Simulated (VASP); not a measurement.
TaC: single point with PBE

TaC:

```
CELL_PARAMETERS angstrom
0.00000 2.22300 2.22300
2.22300 0.00000 2.22300
2.22300 2.22300 0.00000
ATOMIC_POSITIONS crystal
Ta 0.00000 0.00000 0.00000
C 0.50000 0.50000 0.50000
```

```
Program             : VASP 6.6.1
Task                : single point
Functional          : PBE
Potentials or basis : VASP PAW PBE potentials, release 64 (Ta_pv, C)
Cutoff              : 600 eV
k mesh              : 13 × 13 × 13
Occupations         : methfessel-paxton, width 0.05 eV
Spin                : no spin polarisation
```

```json
{
 "Pressure": "7.3 GPa",
 "Band gap on the k mesh": "zero (an odd number of electrons rules out a gap without spin polarisation)"
}
```

Levels at points of the mesh, in eV from the Fermi level:
| k point | band 6 | band 7 | band 8 | band 9 | band 10 | band 11 |
| --- | --- | --- | --- | --- | --- | --- |
| (0.00, 0.00, 0.00) | -1.34 | -1.34 | -0.47 | -0.47 | -0.47 | 0.67 |

Run time: 77 s on 1 thread of Intel Xeon 8259CL (shared host), peak memory 0.15 GiB.

Caveat: the cell stands under pressure; spin-orbit coupling is left out, which moves the levels of the heavy elements; an odd number of electrons without spin polarisation forces a metal; a magnetic or distorted state may lie lower.
